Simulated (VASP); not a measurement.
# Te2W in VASP: a series of runs

Runs on Te2W. Level: PBE+D3(BJ). Tasks: single point.

All numbers are computed with VASP 6.6.1; they aren't measurements. Logs are shortened: lines on timing, memory, paths and dates and some standing lists are left out, and cuts for length are marked.

### 1 The cell of the first run

The cell holds a slab with vacuum, 6 atoms: a = 3.457 Å, b = 6.261 Å, c = 21.152 Å, α = 90.00°, β = 90.00°, γ = 90.00°.

### 2 Single point, PBE+D3(BJ)

Input file INCAR:

```
ALGO     = Normal         # electronic algorithm
DIPOL    = 0.5 0.5 0.500
EDIFF    = 1E-6           # SCF threshold, eV
ENCUT    = 400            # plane-wave cutoff, eV
GGA      = PE             # functional
GGA_COMPAT= F            
IDIPOL   = 3            
ISIF     = 2              # what is computed and relaxed
ISMEAR   = 0              # smearing method
IVDW     = 12             # dispersion correction
LASPH    = T              # aspherical terms in the spheres
LCHARG   = F              # write CHGCAR
LDIPOL   = T            
LREAL    = F              # projectors in reciprocal space
LWAVE    = F              # write WAVECAR
NBANDS   = 35             # bands
NELM     = 120            # most SCF steps
NELMDL   = -8           
PREC     = Accurate       # precision mode
SIGMA    = 0.05           # smearing width, eV
```

Input file KPOINTS:

```
k-points
0
Gamma
  9 6 1
```

Input file POSCAR:

```
Te2W
1.0
    3.4568514010      0.0000000000      0.0000000000
    0.0000000000      6.2606859195      0.0000000000
    0.0000000000      0.0000000000     21.1520570695
Te W
4 2
Direct
    0.5000000000      0.1994589949      0.4006775724
    0.0000000000      0.7072080908      0.4297604897
    0.5000000000      0.8499199870      0.5700047594
    0.0000000000      0.3576788846      0.5990744072
    0.0000000000      0.1002260221      0.4949831791
    0.5000000000      0.4569080206      0.5047678915
```

Potentials or basis: VASP PAW PBE potentials, release 64 (Te, W_sv).

Started as:

```
$ cat potpaw_PBE.64/Te/POTCAR potpaw_PBE.64/W_sv/POTCAR > POTCAR
$ mpirun -np 1 vasp_std > vasp.out
```

OUTCAR:

```text
EDIFF = 1E-6
   ENCUT = 400
   GGA = PE
   ISIF = 2
   ISMEAR = 0
   IVDW = 12
   LASPH = T
   LREAL = F
   NELM = 120
   NELMDL = -8
   PREC = Accurate
 IVDW          = 12

 ion  position               nearest neighbor table
   1  0.500  0.199  0.401-   5 2.71   5 2.71   6 2.73   2 3.59   2 3.59   2 3.67   2 3.67
   2  0.000  0.707  0.430-   5 2.82   6 2.82   6 2.82   3 3.55   3 3.55   1 3.59   1 3.59   1 3.67
                             1 3.67
   3  0.500  0.850  0.570-   6 2.82   5 2.82   5 2.82   2 3.55   2 3.55   4 3.59   4 3.59   4 3.67
                             4 3.67
   4  0.000  0.358  0.599-   6 2.71   6 2.71   5 2.73   3 3.59   3 3.59   3 3.67   3 3.67
   5  0.000  0.100  0.495-   1 2.71   1 2.71   4 2.73   2 2.82   3 2.82   3 2.82   6 2.83   6 2.83

   6  0.500  0.457  0.505-   4 2.71   4 2.71   1 2.73   3 2.82   2 2.82   2 2.82   5 2.83   5 2.83

  LATTYP: Found a simple orthorhombic cell.
 ALAT       =     3.4568514010
 B/A-ratio  =     1.8110948934
 C/A-ratio  =     6.1188794703

  Lattice vectors:

 A1 = (   3.4568514010,   0.0000000000,   0.0000000000)
 A2 = (   0.0000000000,   6.2606859195,   0.0000000000)
 A3 = (   0.0000000000,   0.0000000000,  21.1520570695)

Analysis of symmetry for initial positions (statically):
=====================================================================
 Subroutine PRICEL returns:
 Original cell was already a primitive cell.

 Routine SETGRP: Setting up the symmetry group for a
 simple orthorhombic supercell.

 Subroutine GETGRP returns: Found  2 space group operations
 (whereof  2 operations were pure point group operations)
 out of a pool of  8 trial point group operations.

The static configuration has the point symmetry C_1h.

Analysis of symmetry for dynamics (positions and initial velocities):
=====================================================================
 Subroutine PRICEL returns:
 Original cell was already a primitive cell.

 Routine SETGRP: Setting up the symmetry group for a
 simple orthorhombic supercell.

 Subroutine GETGRP returns: Found  2 space group operations
 (whereof  2 operations were pure point group operations)
 out of a pool of  8 trial point group operations.

The dynamic configuration has the point symmetry C_1h.

 Subroutine INISYM returns: Found  2 space group operations
 (whereof  2 operations are pure point group operations),
 and found     1 'primitive' translations

----------------------------------------------------------------------------------------

                                     Primitive cell

  volume of cell :     457.7783

  direct lattice vectors                    reciprocal lattice vectors
     3.456851401  0.000000000  0.000000000     0.289280586  0.000000000  0.000000000
     0.000000000  6.260685920  0.000000000     0.000000000  0.159726907  0.000000000
     0.000000000  0.000000000 21.152057069     0.000000000  0.000000000  0.047276726

  length of vectors
     3.456851401  6.260685920 21.152057069     0.289280586  0.159726907  0.047276726

  position of ions in fractional coordinates (direct lattice)
     0.500000000  0.199458995  0.400677572
     0.000000000  0.707208091  0.429760490
     0.500000000  0.849919987  0.570004759
     0.000000000  0.357678885  0.599074407
     0.000000000  0.100226022  0.494983179
     0.500000000  0.456908021  0.504767892

  ion indices of the primitive-cell ions
   primitive index   ion index
                 1           1
                 2           2
                 3           3
                 4           4
                 5           5
                 6           6

----------------------------------------------------------------------------------------

 KPOINTS: k-points

Automatic generation of k-mesh.
 Grid dimensions read from file:
 generate k-points for:    9    6    1

 Generating k-lattice:

  Cartesian coordinates                     Fractional coordinates (reciprocal lattice)
     0.032142287  0.000000000  0.000000000     0.111111111  0.000000000  0.000000000
     0.000000000  0.026621151  0.000000000     0.000000000  0.166666667  0.000000000
     0.000000000  0.000000000  0.047276726     0.000000000  0.000000000  1.000000000

  Length of vectors
     0.032142287  0.026621151  0.047276726

  Shift w.r.t. Gamma in fractional coordinates (k-lattice)
     0.000000000  0.000000000  0.000000000

 Subroutine IBZKPT returns following result:
 ===========================================

 Found     20 irreducible k-points:

 Following reciprocal coordinates:
            Coordinates               Weight
  0.000000  0.000000  0.000000      1.000000
  0.111111  0.000000  0.000000      2.000000
  0.222222  0.000000  0.000000      2.000000
  0.333333  0.000000  0.000000      2.000000
  0.444444  0.000000  0.000000      2.000000
  0.000000  0.166667  0.000000      2.000000
[... 12 lines left out ...]
  0.333333  0.500000  0.000000      2.000000
  0.444444  0.500000  0.000000      2.000000
   k-points           NKPTS =     20   k-points in BZ     NKDIM =     20   number of bands    NBANDS=     35
   number of dos      NEDOS =    301   number of ions     NIONS =      6
   total plane-waves  NPLWV = 141120
   dimension x,y,z NGX =    24 NGY =   42 NGZ =  140
   dimension x,y,z NGXF=    48 NGYF=   84 NGZF=  280
   ions per type =               4   2
   NGX,Y,Z   is equivalent  to a cutoff of  11.54, 11.15, 11.00 a.u.
   NGXF,Y,Z  is equivalent  to a cutoff of  23.08, 22.31, 22.01 a.u.
 SYSTEM =  unknown system
   PREC   = accura    normal or accurate (medium, high low for compatibility)
   ISTART =      0    job   : 0-new  1-cont  2-samecut
   ICHARG =      2    charge: 1-file 2-atom 10-const
   ISPIN  =      1    spin polarized calculation?
   LNONCOLLINEAR =      F non collinear calculations
   LSORBIT =      F    spin-orbit coupling
   LASPH  =      T    aspherical Exc in radial PAW
   ENCUT  =  400.0 eV  29.40 Ry    5.42 a.u.   5.64 10.21 34.49*2*pi/ulx,y,z
   NELM   =    120;   NELMIN=  2; NELMDL= -8     # of ELM steps
   EDIFF  = 0.1E-05   stopping-criterion for ELM
   LREAL  =      F    real-space projection
   EDIFFG = 0.1E-04   stopping-criterion for IOM
   NSW    =      0    number of steps for IOM
   IBRION =     -1    ionic relax: 0-MD 1-quasi-New 2-CG
   NFREE  =      0    steps in history (QN), initial steepest desc. (CG)
   ISIF   =      2    stress and relaxation
   ISYM   =      2    0-nonsym 1-usesym 2-fastsym
   POTIM  = 0.5000    time-step for ionic-motion
   TEBEG  =    0.0;   TEEND  =   0.0 temperature during run
   PSTRESS=    0.0 pullay stress
   NELECT =      52.0000    total number of electrons
   NUPDOWN=      -1.0000    fix difference up-down
   EMIN   =  10.00;   EMAX   =-10.00  energy-range for DOS
   EFERMI =   0.00;   METHOD = LEGACY
   ISMEAR =     0;   SIGMA  =   0.05  broadening in eV -4-tet -1-fermi 0-gaus
   EFERMI_NEDOS =   21; number of points for ismear=-14 and -15
   IALGO  =     38    algorithm
   IMIX   =      4    mixing-type and parameters
     AMIX     =   0.40;   BMIX     =  1.00
     AMIX_MAG =   1.60;   BMIX_MAG =  1.00
  volume/ion in A,a.u.               =      76.30       514.87
  Fermi-wavevector in a.u.,A,eV,Ry     =   0.792850  1.498269  8.552767  0.628611
  Thomas-Fermi vector in A             =   1.898669
   LORBIT       =      0    0 simple, 1 ext, 2 COOP (PROOUT), +10 PAW based schemes
   GGA     = PE    functional components
   LHFCALC =     F    Hartree Fock is set to
   AEXX    =    0.0000 exact exchange contribution
   IVDW    =    12    specifies the selected vdW correction
   LEPSILON=     F    determine dielectric tensor
   LRPA    =     F    only Hartree local field effects (RPA)
 non-spin polarized calculation
 Gauss-broadening in eV      SIGMA  =   0.05
  energy-cutoff  :      400.00
  volume of cell :      457.78
 maximum number of plane-waves:      8387
 NGX is ok and might be reduce to    24
   NGX = 11   NGY = 21   NGZ = 69

 dipolmoment           0.000000      0.000000      0.000000 electrons x Angstroem

 number of electron      52.0000013 magnetization

 dipolmoment           0.000000      0.000000     -0.000011 electrons x Angstroem

 Free energy of the ion-electron system (eV)
  ---------------------------------------------------
  ext. energy  EPLUGINS =         0.00000000
  ---------------------------------------------------
  free energy    TOTEN  =       -39.00928644 eV

  energy without entropy =      -39.00772962  energy(sigma->0) =      -39.00850803

 E-fermi :  -0.2249     XC(G=0):  -4.0130

 val. band max:       -0.3090691139   @ k =   0.1111   0.0000   0.0000
 cond. band min:      -0.2175366421   @ k =   0.2222   0.0000   0.0000
 fundamental gap:      0.0915324718
 Fermi energy:        -0.2249219813

 k-point     1 :       0.0000    0.0000    0.0000
  band No.  band energies     occupation
      1     -74.4365      2.00000
      2     -74.3977      2.00000
      3     -38.7997      2.00000
      4     -38.7595      2.00000
      5     -38.7127      2.00000
      6     -38.5818      2.00000
[... 27 lines left out ...]
     34       3.3208      0.00000
     35       3.4913      0.00000

 k-point     2 :       0.1111    0.0000    0.0000
  band No.  band energies     occupation
      1     -74.4350      2.00000
      2     -74.3986      2.00000
      3     -38.8022      2.00000
      4     -38.7746      2.00000
      5     -38.7076      2.00000
      6     -38.5983      2.00000
[... 27 lines left out ...]
     34       3.2126      0.00000
     35       3.7069      0.00000
[... 644 lines left out ...]
     34       3.2189      0.00000
     35       3.9344      0.00000

 k-point    20 :       0.4444    0.5000    0.0000
  band No.  band energies     occupation
      1     -74.4181      2.00000
      2     -74.4114      2.00000
      3     -38.8625      2.00000
      4     -38.8577      2.00000
      5     -38.6650      2.00000
      6     -38.6513      2.00000
[... 27 lines left out ...]
     34       3.5555      0.00000
     35       3.6469      0.00000

------------------------ aborting loop because EDIFF is reached ----------------------------------------

 vacuum level on the upper side and lower side of the slab       (xc-potential included)        -0.189        -0.188

 Edisp (eV)   -2.31119

 E8    (eV) :    -1.1553

  FORCE on cell =-STRESS in cart. coord.  units (eV):
  Direction    XX          YY          ZZ          XY          YZ          ZX
  --------------------------------------------------------------------------------------
  -------------------------------------------------------------------------------------
  Total      -0.00626     0.03461     0.03572     0.00000    -0.01019     0.00000
  in kB      -0.02191     0.12113     0.12501     0.00000    -0.03566     0.00000
  external pressure =        0.07 kB  Pullay stress =        0.00 kB

 VOLUME and BASIS-vectors are now :
 -----------------------------------------------------------------------------
  energy-cutoff  :      400.00
  volume of cell :      457.78
      direct lattice vectors                 reciprocal lattice vectors
     3.456851401  0.000000000  0.000000000     0.289280586  0.000000000  0.000000000
     0.000000000  6.260685920  0.000000000     0.000000000  0.159726907  0.000000000
     0.000000000  0.000000000 21.152057069     0.000000000  0.000000000  0.047276726

 POSITION                                       TOTAL-FORCE (eV/Angst)
 -----------------------------------------------------------------------------------
      1.72843      1.24875      8.47515         0.000000      0.002078     -0.012877
      0.00000      4.42761      9.09032         0.000000      0.001761     -0.014476
      1.72843      5.32108     12.05677         0.000000     -0.001403      0.012477
      0.00000      2.23932     12.67166         0.000000     -0.002439      0.012599
      0.00000      0.62748     10.46991         0.000000     -0.015426     -0.001329
      1.72843      2.86056     10.67688         0.000000      0.015429      0.003606
 -----------------------------------------------------------------------------------
    total drift:                                0.000000      0.000402      0.000077

  FREE ENERGIE OF THE ION-ELECTRON SYSTEM (eV)
  ---------------------------------------------------
  free  energy   TOTEN  =       -41.3204741027 eV

  energy  without entropy=      -41.3189172797  energy(sigma->0) =      -41.31969569

 vacuum level on the upper side and lower side of the slab         3.987         3.987
```

Wall time 10 min (1 thread of Intel Xeon 8259CL, shared host); peak memory 0.45 GiB.

What came out:

```yaml
Free_energy: -41.3205 eV
Largest_force: 0.016 eV/Å
Band_gap_on_the_k_mesh: zero (bands 26 and 27 overlap by 0.06 eV)
Dispersion_energy_per_atom: -0.385 eV
```

Forces on the atoms (eV/Å):
```
Te   0.000  0.002 -0.013
Te   0.000  0.002 -0.014
Te   0.000 -0.001  0.012
Te   0.000 -0.002  0.013
W    0.000 -0.015 -0.001
W    0.000  0.015  0.004
```

Caveat: spin-orbit coupling is left out, which moves the levels of the heavy elements.

### 3 Single point, PBE+D3(BJ)

This run uses another cell than the first one.

Input file INCAR:

```
PREC = Accurate
ENCUT = 400
EDIFF = 1E-6
ISMEAR = 0
SIGMA = 0.05
LREAL = F
LASPH = T
NELM = 120
ALGO = Normal
ISIF = 2
LWAVE = F
LCHARG = F
LDIPOL = T
IDIPOL = 3
DIPOL = 0.5 0.5 0.500
GGA = PE
IVDW = 12
NBANDS = 35
GGA_COMPAT = F
NELMDL = -8
```

Input file KPOINTS:

```
Automatic mesh
0
Gamma
  9 6 1
```

Input file POSCAR:

```
Te2W
1.0
    3.4960000000      0.0000000000      0.0000000000
    0.0000000000      6.2820000000      0.0000000000
    0.0000000000      0.0000000000     21.1520570695
Te W
4 2
Direct
    0.5000000000      0.1998000000      0.4018521684
    0.0000000000      0.7059000000      0.4307876493
    0.5000000000      0.8517000000      0.5686136855
    0.0000000000      0.3559000000      0.5981478316
    0.0000000000      0.0995000000      0.4949778683
    0.5000000000      0.4586000000      0.5048890962
```

Potentials or basis: VASP PAW PBE potentials, release 64 (Te, W_sv).

Started as:

```
$ cat potpaw_PBE.64/Te/POTCAR potpaw_PBE.64/W_sv/POTCAR > POTCAR
$ mpirun -np 1 vasp_std > vasp.out
```

It took 10 min on 1 thread of Intel Xeon 8259CL, shared host; peak memory 0.46 GiB.

The run converged. Its results:

```
Free energy                : -41.3045 eV
Largest force              : 0.199 eV/Å
Band gap on the k mesh     : 0.04 eV (least direct gap 0.11 eV)
Dispersion energy per atom : -0.381 eV
```

Forces on the atoms (eV/Å):
```
Te   0.000 -0.019 -0.173
Te   0.000  0.014 -0.135
Te   0.000 -0.031  0.197
Te   0.000  0.097  0.141
W    0.000  0.105 -0.088
W    0.000 -0.167  0.059
```

Levels at points of the mesh, in eV from the valence-band top:
```tsv
k point	band 24	band 25	band 26	band 27	band 28	band 29
(0.00, 0.00, 0.00)	-0.63	-0.33	0.00	1.00	1.25	1.69
(0.00, 0.50, 0.00)	-0.83	-0.82	-0.80	0.33	0.83	1.54
```

Caveat: spin-orbit coupling is left out, which moves the levels of the heavy elements.

The gap in the log of VASP goes by the Fermi energy; the results here count the filled bands.